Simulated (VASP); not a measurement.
# ZrO2 (Fm-3m) in VASP: further runs, part 2 of 2

VASP 6.6.1. Earlier steps stand in the parts before.

### Step 4. Single point, LDA

This run uses another cell than the first one, of 10.58 Å³/atom.

Contents of INCAR:

```
SYSTEM = ZrO2
ALGO = Normal ; EDIFF = 1E-6
ENCUT = 600 ; GGA = CA
GGA_COMPAT = .False. ; ISIF = 2
ISMEAR = 0 ; LASPH = .True.
LCHARG = .True. ; LELF = .True.
LREAL = .False. ; LVHAR = .True.
LWAVE = .False. ; NBANDS = 19
NELM = 120 ; PREC = Accurate
SIGMA = 0.02
```

Contents of KPOINTS:

```
k-points
0
Gamma
  8 8 8
  0 0 0
```

Contents of POSCAR:

```
ZrO2
1.0
    0.0000000000      2.5132501057      2.5132501057
    2.5132501057      0.0000000000      2.5132501057
    2.5132501057      2.5132501057      0.0000000000
Zr O
1 2
Direct
    0.0000000000      0.0000000000      0.0000000000
    0.2500000000      0.2500000000      0.2500000000
    0.7500000000      0.7500000000      0.7500000000
```

Potentials or basis: VASP PAW LDA potentials, release 64 (Zr_sv, O).

Started as:

```console
cat potpaw_LDA.64/Zr_sv/POTCAR potpaw_LDA.64/O/POTCAR > POTCAR
mpirun -np 1 vasp_std > vasp.out
```

OUTCAR:

```text
SYSTEM = ZrO2
   EDIFF = 1E-6
   ENCUT = 600
   GGA = CA
   ISIF = 2
   ISMEAR = 0
   LASPH = .True.
   LREAL = .False.
   NELM = 120
   PREC = Accurate

 ion  position               nearest neighbor table
   1  0.000  0.000  0.000-   3 2.18   3 2.18   3 2.18   2 2.18   3 2.18   2 2.18   2 2.18   2 2.18

   2  0.250  0.250  0.250-   1 2.18   1 2.18   1 2.18   1 2.18
   3  0.750  0.750  0.750-   1 2.18   1 2.18   1 2.18   1 2.18

  LATTYP: Found a face centered cubic cell.
 ALAT       =     5.0265002114

  Lattice vectors:

 A1 = (   0.0000000000,   2.5132501057,   2.5132501057)
 A2 = (   2.5132501057,   0.0000000000,   2.5132501057)
 A3 = (   2.5132501057,   2.5132501057,   0.0000000000)

Analysis of symmetry for initial positions (statically):
=====================================================================
 Subroutine PRICEL returns:
 Original cell was already a primitive cell.

 Routine SETGRP: Setting up the symmetry group for a
 face centered cubic supercell.

 Subroutine GETGRP returns: Found 48 space group operations
 (whereof 48 operations were pure point group operations)
 out of a pool of 48 trial point group operations.

The static configuration has the point symmetry O_h .

Analysis of symmetry for dynamics (positions and initial velocities):
=====================================================================
 Subroutine PRICEL returns:
 Original cell was already a primitive cell.

 Routine SETGRP: Setting up the symmetry group for a
 face centered cubic supercell.

 Subroutine GETGRP returns: Found 48 space group operations
 (whereof 48 operations were pure point group operations)
 out of a pool of 48 trial point group operations.

The dynamic configuration has the point symmetry O_h .

 Subroutine INISYM returns: Found 48 space group operations
 (whereof 48 operations are pure point group operations),
 and found     1 'primitive' translations

----------------------------------------------------------------------------------------

                                     Primitive cell

  volume of cell :      31.7495

  direct lattice vectors                    reciprocal lattice vectors
     0.000000000  2.513250106  2.513250106    -0.198945580  0.198945580  0.198945580
     2.513250106  0.000000000  2.513250106     0.198945580 -0.198945580  0.198945580
     2.513250106  2.513250106  0.000000000     0.198945580  0.198945580 -0.198945580

  length of vectors
     3.554272385  3.554272385  3.554272385     0.344583853  0.344583853  0.344583853

  position of ions in fractional coordinates (direct lattice)
     0.000000000  0.000000000  0.000000000
     0.250000000  0.250000000  0.250000000
     0.750000000  0.750000000  0.750000000

  ion indices of the primitive-cell ions
   primitive index   ion index
                 1           1
                 2           2
                 3           3

----------------------------------------------------------------------------------------

 KPOINTS: k-points

Automatic generation of k-mesh.
 Grid dimensions read from file:
 generate k-points for:    8    8    8

 Generating k-lattice:

  Cartesian coordinates                     Fractional coordinates (reciprocal lattice)
    -0.024868198  0.024868198  0.024868198     0.125000000  0.000000000  0.000000000
     0.024868198 -0.024868198  0.024868198     0.000000000  0.125000000  0.000000000
     0.024868198  0.024868198 -0.024868198     0.000000000  0.000000000  0.125000000

  Length of vectors
     0.043072982  0.043072982  0.043072982

  Shift w.r.t. Gamma in fractional coordinates (k-lattice)
     0.000000000  0.000000000  0.000000000

 Subroutine IBZKPT returns following result:
 ===========================================

 Found     29 irreducible k-points:

 Following reciprocal coordinates:
            Coordinates               Weight
  0.000000  0.000000  0.000000      1.000000
  0.125000  0.000000  0.000000      8.000000
  0.250000  0.000000  0.000000      8.000000
  0.375000  0.000000  0.000000      8.000000
  0.500000  0.000000  0.000000      4.000000
  0.125000  0.125000  0.000000      6.000000
[... 16 lines left out ...]
  0.500000  0.250000  0.125000     48.000000
 -0.375000  0.250000  0.125000     24.000000
 [... further k-points ...]
   k-points           NKPTS =     29   k-points in BZ     NKDIM =     29   number of bands    NBANDS=     19
   number of dos      NEDOS =    301   number of ions     NIONS =      3
   total plane-waves  NPLWV =  21952
   dimension x,y,z NGX =    28 NGY =   28 NGZ =   28
   dimension x,y,z NGXF=    56 NGYF=   56 NGZF=   56
   ions per type =               1   2
   NGX,Y,Z   is equivalent  to a cutoff of  13.10, 13.10, 13.10 a.u.
   NGXF,Y,Z  is equivalent  to a cutoff of  26.19, 26.19, 26.19 a.u.
 SYSTEM =  ZrO2
   PREC   = accura    normal or accurate (medium, high low for compatibility)
   ISTART =      0    job   : 0-new  1-cont  2-samecut
   ICHARG =      2    charge: 1-file 2-atom 10-const
   ISPIN  =      1    spin polarized calculation?
   LNONCOLLINEAR =      F non collinear calculations
   LSORBIT =      F    spin-orbit coupling
   LASPH  =      T    aspherical Exc in radial PAW
   ENCUT  =  600.0 eV  44.10 Ry    6.64 a.u.   7.10  7.10  7.10*2*pi/ulx,y,z
   NELM   =    120;   NELMIN=  2; NELMDL= -5     # of ELM steps
   EDIFF  = 0.1E-05   stopping-criterion for ELM
   LREAL  =      F    real-space projection
[... 7 lines left out ...]
   TEBEG  =    0.0;   TEEND  =   0.0 temperature during run
   PSTRESS=    0.0 pullay stress
   NELECT =      24.0000    total number of electrons
   NUPDOWN=      -1.0000    fix difference up-down
   EMIN   =  10.00;   EMAX   =-10.00  energy-range for DOS
   EFERMI =   0.00;   METHOD = LEGACY
   ISMEAR =     0;   SIGMA  =   0.02  broadening in eV -4-tet -1-fermi 0-gaus
   EFERMI_NEDOS =   21; number of points for ismear=-14 and -15
   IALGO  =     38    algorithm
   IMIX   =      4    mixing-type and parameters
     AMIX     =   0.40;   BMIX     =  1.00
     AMIX_MAG =   1.60;   BMIX_MAG =  1.00
  volume/ion in A,a.u.               =      10.58        71.42
  Fermi-wavevector in a.u.,A,eV,Ry     =   1.491304  2.818156 30.259191  2.223988
  Thomas-Fermi vector in A             =   2.603976
   LORBIT       =      0    0 simple, 1 ext, 2 COOP (PROOUT), +10 PAW based schemes
   GGA     = CA    functional components
   LHFCALC =     F    Hartree Fock is set to
   AEXX    =    0.0000 exact exchange contribution
   IVDW    =     0    specifies the selected vdW correction
   LEPSILON=     F    determine dielectric tensor
   LRPA    =     F    only Hartree local field effects (RPA)
 non-spin polarized calculation
 Gauss-broadening in eV      SIGMA  =   0.02
  energy-cutoff  :      600.00
  volume of cell :       31.75
 maximum number of plane-waves:      1068
   NGX = 15   NGY = 15   NGZ = 15

 number of electron      23.9999996 magnetization

 Free energy of the ion-electron system (eV)
  ---------------------------------------------------
  ext. energy  EPLUGINS =         0.00000000
  ---------------------------------------------------
  free energy    TOTEN  =       -31.37224348 eV

  energy without entropy =      -31.37224348  energy(sigma->0) =      -31.37224348

 E-fermi :   7.6301     XC(G=0): -12.4752

 val. band max:        7.3770095215   @ k =   0.5000   0.5000   0.0000
 cond. band min:      10.7071845615   @ k =   0.0000   0.0000   0.0000
 fundamental gap:      3.3301750400
 Fermi energy:         7.6300911819

 k-point     1 :       0.0000    0.0000    0.0000
  band No.  band energies     occupation
      1     -40.1867      2.00000
      2     -18.1778      2.00000
      3     -18.1778      2.00000
      4     -18.1778      2.00000
      5     -10.7305      2.00000
      6      -7.9183      2.00000
[... 11 lines left out ...]
     18      17.2316      0.00000
     19      21.7530      0.00000

 k-point     2 :       0.1250    0.0000    0.0000
  band No.  band energies     occupation
      1     -40.1780      2.00000
      2     -18.3157      2.00000
      3     -18.1904      2.00000
      4     -18.1904      2.00000
      5     -10.4812      2.00000
      6      -8.0990      2.00000
[... 476 lines left out ...]
 k-point    24 :      -0.3750    0.2500    0.1250
  band No.  band energies     occupation
      1     -40.1169      2.00000
      2     -18.8954      2.00000
      3     -18.5147      2.00000
      4     -18.3121      2.00000
      5      -9.2408      2.00000
      6      -8.5094      2.00000
[... 11 lines left out ...]
     18      18.0250      0.00000
     19      22.2983      0.00000

 [... further k-points ...]
[... 5 lines left out ...]
  --------------------------------------------------------------------------------------
  -------------------------------------------------------------------------------------
  Total        0.1083868      0.1083868      0.1083868      0.0000000      0.0000000      0.0000000
  in kB        5.4695297      5.4695297      5.4695297      0.0000000      0.0000000      0.0000000
  external PRESSURE =       5.4695297 kB  Pullay stress =       0.0000000 kB

 VOLUME and BASIS-vectors are now :
 -----------------------------------------------------------------------------
  energy-cutoff  :      600.00
  volume of cell :       31.75
      direct lattice vectors                 reciprocal lattice vectors
     0.000000000  2.513250106  2.513250106    -0.198945580  0.198945580  0.198945580
     2.513250106  0.000000000  2.513250106     0.198945580 -0.198945580  0.198945580
     2.513250106  2.513250106  0.000000000     0.198945580  0.198945580 -0.198945580

 POSITION                                       TOTAL-FORCE (eV/Angst)
 -----------------------------------------------------------------------------------
      0.00000      0.00000      0.00000        -0.000000      0.000000      0.000000
      1.25663      1.25663      1.25663         0.000000      0.000000      0.000000
      3.76988      3.76988      3.76988         0.000000     -0.000000     -0.000000
 -----------------------------------------------------------------------------------
    total drift:                                0.000000      0.000000      0.000000

  FREE ENERGIE OF THE ION-ELECTRON SYSTEM (eV)
  ---------------------------------------------------
  free  energy   TOTEN  =       -31.3722434771 eV

  energy  without entropy=      -31.3722434771  energy(sigma->0) =      -31.37224348
```

OSZICAR:

```text
N       E                     dE             d eps       ncg     rms          rms(c)
DAV:   1     0.197012151603E+03    0.19701E+03   -0.15483E+04  1102   0.145E+03
DAV:   2    -0.276684406571E+02   -0.22468E+03   -0.21853E+03  1330   0.366E+02
DAV:   3    -0.372118755781E+02   -0.95434E+01   -0.94829E+01  1460   0.732E+01
DAV:   4    -0.374911731239E+02   -0.27930E+00   -0.27873E+00  1559   0.972E+00
DAV:   5    -0.374947953292E+02   -0.36222E-02   -0.36218E-02  1319   0.109E+00    0.265E+01
DAV:   6    -0.315551325903E+02    0.59397E+01   -0.22090E+01  1185   0.391E+01    0.959E+00
DAV:   7    -0.314401905854E+02    0.11494E+00   -0.10120E+00  1330   0.783E+00    0.778E+00
DAV:   8    -0.313948733114E+02    0.45317E-01   -0.39172E-01  1248   0.554E+00    0.350E+00
DAV:   9    -0.313723251998E+02    0.22548E-01   -0.71324E-02  1224   0.232E+00    0.436E-01
DAV:  10    -0.313724367322E+02   -0.11153E-03   -0.40406E-03  1349   0.622E-01    0.364E-01
DAV:  11    -0.313722435262E+02    0.19321E-03   -0.76030E-04  1204   0.281E-01    0.305E-02
DAV:  12    -0.313722461071E+02   -0.25809E-05   -0.39222E-05  1441   0.445E-02    0.360E-02
DAV:  13    -0.313722434263E+02    0.26808E-05   -0.92430E-06  1281   0.244E-02    0.265E-03
DAV:  14    -0.313722434771E+02   -0.50787E-07   -0.71442E-07   736   0.897E-03
   1 F= -.31372243E+02 E0= -.31372243E+02  d E =-.189910E-73
```

Wall time 35 s (1 thread of Intel Xeon 8259CL, shared host); peak memory 0.15 GiB.

What came out:

```yaml
Free_energy: -31.3722 eV
Pressure: 0.5 GPa
Band_gap_on_the_k_mesh: 3.33 eV (least direct gap 3.79 eV)
```

Levels at points of the mesh, in eV from the valence-band top:
```tsv
k point	band 8	band 9	band 10	band 11	band 12	band 13	band 14	band 15	band 16	band 17
(0.00, 0.00, 0.00)	-5.51	-5.51	-0.56	-0.56	-0.56	3.33	3.33	6.67	9.85	9.85
(0.50, 0.00, 0.00)	-4.46	-2.64	-2.53	-1.69	-1.69	4.04	4.04	6.47	8.87	8.87
(0.50, 0.50, 0.00)	-3.24	-3.24	-1.58	-1.58	0.00	3.79	4.85	6.21	7.61	7.61
```

A k mesh can miss the band edges.

### Step 5. Summary

```csv
cell,k mesh,smearing,gap on the mesh (eV),pressure (GPa)
"a = 3.599 Å, angles 60.0°, 3 atoms",6 × 6 × 6,gaussian 0.1 eV,3.23,-9.0
"a = 3.556 Å, angles 60.0°, 3 atoms",6 × 6 × 6,gaussian 0.1 eV,3.33,0.2
"a = 3.554 Å, angles 60.0°, 3 atoms",8 × 8 × 8,gaussian 0.02 eV,3.33,0.5
```

Alike in all rows: task single point; level LDA; potentials or basis VASP PAW LDA potentials, release 64 (Zr_sv, O); no spin polarisation; cutoff (eV) 600.

Caveats: the cell stands under tension (at least some runs).

Total energies depend on the potentials used, so only differences within one code and one set of settings carry meaning.
